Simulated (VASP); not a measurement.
# Cr (Fm-3m) in VASP: further runs

Runs on Cr. Level: PBE. Tasks: single point.

All numbers are computed with VASP 6.6.1; they aren't measurements. Logs are shortened: lines on timing, memory, paths and dates and some standing lists are left out, and cuts for length are marked.

### Step 1. The cell of the first run

It takes space group Fm-3m (No. 225, cubic). The conventional cell has a = 3.622 Å, b = 3.622 Å, c = 3.622 Å, α = 90.00°, β = 90.00°, γ = 90.00°. Within 3.4 Å of Cr (site symmetry m-3m) lie 12 Cr at 2.56 Å.

### Step 2. Single point, PBE, collinear spin, ferromagnetic start

File INCAR:

```
  PREC = Accurate
  ENCUT = 520
  EDIFF = 1E-6
  ISMEAR = -1
  SIGMA = 0.01
  LREAL = False
  LASPH = True
  NELM = 150
  ALGO = Normal
  ISIF = 2
  LWAVE = False
  LCHARG = False
  ISPIN = 2
  MAGMOM = 3
  LORBIT = 11
  LMAXMIX = 4
  GGA = PE
  NBANDS = 16
```

File KPOINTS:

```
Automatic mesh
0
Gamma
  20 20 20
```

File POSCAR:

```
Cr
1.0
    0.0000000000      1.8110967364      1.8110967364
    1.8110967364      0.0000000000      1.8110967364
    1.8110967364      1.8110967364      0.0000000000
Cr
1
Direct
    0.0000000000      0.0000000000      0.0000000000
```

Potentials or basis: VASP PAW PBE potentials, release 64 (Cr_pv).

On the command line:

```bash
$ cat potpaw_PBE.64/Cr_pv/POTCAR > POTCAR
$ mpirun -np 1 vasp_std > vasp.out
```

OUTCAR:

```text
PREC = Accurate
   ENCUT = 520
   EDIFF = 1E-6
   ISMEAR = -1
   LREAL = False
   LASPH = True
   NELM = 150
   ISIF = 2
   ISPIN = 2
   LORBIT = 11
   GGA = PE

 ion  position               nearest neighbor table
   1  0.000  0.000  0.000-

  LATTYP: Found a face centered cubic cell.
 ALAT       =     3.6221934728

  Lattice vectors:

 A1 = (   0.0000000000,   1.8110967364,   1.8110967364)
 A2 = (   1.8110967364,   0.0000000000,   1.8110967364)
 A3 = (   1.8110967364,   1.8110967364,   0.0000000000)

Analysis of symmetry for initial positions (statically):
=====================================================================
 Subroutine PRICEL returns:
 Original cell was already a primitive cell.

 Routine SETGRP: Setting up the symmetry group for a
 face centered cubic supercell.

 Subroutine GETGRP returns: Found 48 space group operations
 (whereof 48 operations were pure point group operations)
 out of a pool of 48 trial point group operations.

The static configuration has the point symmetry O_h .

Analysis of symmetry for dynamics (positions and initial velocities):
=====================================================================
 Subroutine PRICEL returns:
 Original cell was already a primitive cell.

 Routine SETGRP: Setting up the symmetry group for a
 face centered cubic supercell.

 Subroutine GETGRP returns: Found 48 space group operations
 (whereof 48 operations were pure point group operations)
 out of a pool of 48 trial point group operations.

The dynamic configuration has the point symmetry O_h .

Analysis of structural, dynamic, and magnetic symmetry:
=====================================================================
 Subroutine PRICEL returns:
 Original cell was already a primitive cell.

 Routine SETGRP: Setting up the symmetry group for a
 face centered cubic supercell.

 Subroutine GETGRP returns: Found 48 space group operations
 (whereof 48 operations were pure point group operations)
 out of a pool of 48 trial point group operations.

The overall configuration has the point symmetry O_h .

 Subroutine INISYM returns: Found 48 space group operations
 (whereof 48 operations are pure point group operations),
 and found     1 'primitive' translations

----------------------------------------------------------------------------------------

                                     Primitive cell

  volume of cell :      11.8811

  direct lattice vectors                    reciprocal lattice vectors
     0.000000000  1.811096736  1.811096736    -0.276075811  0.276075811  0.276075811
     1.811096736  0.000000000  1.811096736     0.276075811 -0.276075811  0.276075811
     1.811096736  1.811096736  0.000000000     0.276075811  0.276075811 -0.276075811

  length of vectors
     2.561277567  2.561277567  2.561277567     0.478177331  0.478177331  0.478177331

  position of ions in fractional coordinates (direct lattice)
     0.000000000  0.000000000  0.000000000

  ion indices of the primitive-cell ions
   primitive index   ion index
                 1           1

----------------------------------------------------------------------------------------

 KPOINTS: Automatic mesh

Automatic generation of k-mesh.
 Grid dimensions read from file:
 generate k-points for:   20   20   20

 Generating k-lattice:

  Cartesian coordinates                     Fractional coordinates (reciprocal lattice)
    -0.013803791  0.013803791  0.013803791     0.050000000  0.000000000  0.000000000
     0.013803791 -0.013803791  0.013803791     0.000000000  0.050000000  0.000000000
     0.013803791  0.013803791 -0.013803791     0.000000000  0.000000000  0.050000000

  Length of vectors
     0.023908867  0.023908867  0.023908867

  Shift w.r.t. Gamma in fractional coordinates (k-lattice)
     0.000000000  0.000000000  0.000000000

 Subroutine IBZKPT returns following result:
 ===========================================

 Found    256 irreducible k-points:

 Following reciprocal coordinates:
            Coordinates               Weight
  0.000000  0.000000  0.000000      1.000000
  0.050000  0.000000  0.000000      8.000000
  0.100000  0.000000  0.000000      8.000000
  0.150000  0.000000  0.000000      8.000000
  0.200000  0.000000  0.000000      8.000000
  0.250000  0.000000  0.000000      8.000000
[... 16 lines left out ...]
 -0.400000  0.050000  0.000000     24.000000
 -0.350000  0.050000  0.000000     24.000000
 [... further k-points ...]
   k-points           NKPTS =    256   k-points in BZ     NKDIM =    256   number of bands    NBANDS=     16
   number of dos      NEDOS =    301   number of ions     NIONS =      1
   total plane-waves  NPLWV =   8000
   dimension x,y,z NGX =    20 NGY =   20 NGZ =   20
   dimension x,y,z NGXF=    40 NGYF=   40 NGZF=   40
   ions per type =               1
   NGX,Y,Z   is equivalent  to a cutoff of  12.98, 12.98, 12.98 a.u.
   NGXF,Y,Z  is equivalent  to a cutoff of  25.96, 25.96, 25.96 a.u.
 SYSTEM =  unknown system
   PREC   = accura    normal or accurate (medium, high low for compatibility)
   ISTART =      0    job   : 0-new  1-cont  2-samecut
   ICHARG =      2    charge: 1-file 2-atom 10-const
   ISPIN  =      2    spin polarized calculation?
   LNONCOLLINEAR =      F non collinear calculations
   LSORBIT =      F    spin-orbit coupling
   LASPH  =      T    aspherical Exc in radial PAW
   ENCUT  =  520.0 eV  38.22 Ry    6.18 a.u.   4.76  4.76  4.76*2*pi/ulx,y,z
   NELM   =    150;   NELMIN=  2; NELMDL= -5     # of ELM steps
   EDIFF  = 0.1E-05   stopping-criterion for ELM
   LREAL  =      F    real-space projection
   EDIFFG = 0.1E-04   stopping-criterion for IOM
   NSW    =      0    number of steps for IOM
   IBRION =     -1    ionic relax: 0-MD 1-quasi-New 2-CG
   NFREE  =      0    steps in history (QN), initial steepest desc. (CG)
   ISIF   =      2    stress and relaxation
   ISYM   =      2    0-nonsym 1-usesym 2-fastsym
   POTIM  = 0.5000    time-step for ionic-motion
   TEBEG  =    0.0;   TEEND  =   0.0 temperature during run
   PSTRESS=    0.0 pullay stress
   NELECT =      12.0000    total number of electrons
   NUPDOWN=      -1.0000    fix difference up-down
   EMIN   =  10.00;   EMAX   =-10.00  energy-range for DOS
   EFERMI =   0.00;   METHOD = LEGACY
   ISMEAR =    -1;   SIGMA  =   0.01  broadening in eV -4-tet -1-fermi 0-gaus
   EFERMI_NEDOS =   21; number of points for ismear=-14 and -15
   IALGO  =     38    algorithm
   IMIX   =      4    mixing-type and parameters
     AMIX     =   0.40;   BMIX     =  1.00
     AMIX_MAG =   1.60;   BMIX_MAG =  1.00
  volume/ion in A,a.u.               =      11.88        80.18
  Fermi-wavevector in a.u.,A,eV,Ry     =   1.642544  3.103958 36.707836  2.697950
  Thomas-Fermi vector in A             =   2.732828
   LORBIT       =     11    0 simple, 1 ext, 2 COOP (PROOUT), +10 PAW based schemes
   GGA     = PE    functional components
   LHFCALC =     F    Hartree Fock is set to
   AEXX    =    0.0000 exact exchange contribution
   IVDW    =     0    specifies the selected vdW correction
   LEPSILON=     F    determine dielectric tensor
   LRPA    =     F    only Hartree local field effects (RPA)
 spin polarized calculation
  energy-cutoff  :      520.00
  volume of cell :       11.88
 maximum number of plane-waves:       332
   NGX =  9   NGY =  9   NGZ =  9

 number of electron      12.0000010 magnetization       0.0030286

 Free energy of the ion-electron system (eV)
  ---------------------------------------------------
  ext. energy  EPLUGINS =         0.00000000
  ---------------------------------------------------
  free energy    TOTEN  =        -9.12352229 eV

  energy without entropy =       -9.12291886  energy(sigma->0) =       -9.12322057

 E-fermi :  10.3190     XC(G=0): -13.4952

 val. band max:       10.3175899342   @ k =   0.2000   0.1000   0.0000
 cond. band min:      10.3199785805   @ k =   0.5000   0.1500   0.0000
 fundamental gap:      0.0023886463
 Fermi energy:        10.3189549082

 spin component 1

 k-point     1 :       0.0000    0.0000    0.0000
  band No.  band energies     occupation
      1     -32.0347      1.00000
      2     -32.0347      1.00000
      3     -32.0347      1.00000
      4       2.8285      1.00000
      5       9.9061      1.00000
      6       9.9061      1.00000
[... 8 lines left out ...]
     15      40.6947      0.00000
     16      41.3388      0.00000

 k-point     2 :       0.0500    0.0000    0.0000
  band No.  band energies     occupation
      1     -32.0561      1.00000
      2     -32.0374      1.00000
      3     -32.0374      1.00000
      4       2.9303      1.00000
      5       9.8572      1.00000
      6       9.9402      1.00000
[... 8 lines left out ...]
     15      40.8783      0.00000
     16      41.3382      0.00000
[... 387 lines left out ...]
      5       9.7731      1.00000
      6       9.8968      1.00000
[... 8 lines left out ...]
     15      38.2436      0.00000
     16      38.9364      0.00000

 k-point    24 :      -0.3500    0.0500    0.0000
  band No.  band energies     occupation
      1     -32.7360      1.00000
      2     -32.1478      1.00000
      3     -32.1202      1.00000
      4       6.2670      1.00000
      5       9.7463      1.00000
      6       9.9203      1.00000
[... 8 lines left out ...]
     15      38.0609      0.00000
     16      39.0232      0.00000

 [... further k-points ...]

 spin component 2

 k-point     1 :       0.0000    0.0000    0.0000
  band No.  band energies     occupation
      1     -32.0318      1.00000
      2     -32.0318      1.00000
      3     -32.0318      1.00000
      4       2.8296      1.00000
      5       9.9086      1.00000
      6       9.9086      1.00000
[... 8 lines left out ...]
     15      40.6941      0.00000
     16      41.3406      0.00000

 k-point     2 :       0.0500    0.0000    0.0000
  band No.  band energies     occupation
      1     -32.0532      1.00000
      2     -32.0345      1.00000
      3     -32.0345      1.00000
      4       2.9314      1.00000
      5       9.8597      1.00000
      6       9.9428      1.00000
[... 8 lines left out ...]
     15      40.8789      0.00000
     16      41.3400      0.00000
[... 387 lines left out ...]
      5       9.7756      1.00000
      6       9.8994      1.00000
[... 8 lines left out ...]
     15      38.2450      0.00000
     16      38.9378      0.00000

 k-point    24 :      -0.3500    0.0500    0.0000
  band No.  band energies     occupation
      1     -32.7332      1.00000
      2     -32.1449      1.00000
      3     -32.1173      1.00000
      4       6.2687      1.00000
      5       9.7480      1.00000
      6       9.9228      1.00000
[... 8 lines left out ...]
     15      38.0623      0.00000
     16      39.0245      0.00000

 [... further k-points ...]
[... 5 lines left out ...]
  --------------------------------------------------------------------------------------
  -------------------------------------------------------------------------------------
  Total       -0.0496820     -0.0496820     -0.0496820      0.0000000     -0.0000000     -0.0000000
  in kB       -6.6996924     -6.6996924     -6.6996924      0.0000000     -0.0000000     -0.0000000
  external PRESSURE =      -6.6996924 kB  Pullay stress =       0.0000000 kB

 VOLUME and BASIS-vectors are now :
 -----------------------------------------------------------------------------
  energy-cutoff  :      520.00
  volume of cell :       11.88
      direct lattice vectors                 reciprocal lattice vectors
     0.000000000  1.811096736  1.811096736    -0.276075811  0.276075811  0.276075811
     1.811096736  0.000000000  1.811096736     0.276075811 -0.276075811  0.276075811
     1.811096736  1.811096736  0.000000000     0.276075811  0.276075811 -0.276075811

 POSITION                                       TOTAL-FORCE (eV/Angst)
 -----------------------------------------------------------------------------------
      0.00000      0.00000      0.00000         0.000000      0.000000     -0.000000
 -----------------------------------------------------------------------------------
    total drift:                                0.000000     -0.000000     -0.000000

  FREE ENERGIE OF THE ION-ELECTRON SYSTEM (eV)
  ---------------------------------------------------
  free  energy   TOTEN  =        -9.1235222936 eV

  energy  without entropy=       -9.1229188553  energy(sigma->0) =       -9.12322057

 total charge

# of ion       s       p       d       tot
------------------------------------------
    1        0.441   6.372   4.200  11.013

 magnetization (x)

# of ion       s       p       d       tot
------------------------------------------
    1        0.000   0.000   0.002   0.002
```

Run time: 63 s. Hardware: 1 thread of Intel Xeon 6975P-C, shared host; peak memory 0.19 GiB.

What came out:

```
Free energy                                           : -9.1235 eV
Pressure                                              : -0.7 GPa
Band gap on the k mesh                                : zero (filled and empty bands overlap)
Net moment                                            : 0.00 μB per cell
Valence electrons inside the program's atomic spheres : Cr 11.01
```

Caveat: the starting moments collapsed, and a magnetic state may lie lower.

(Part 1 of 2 ends here.)
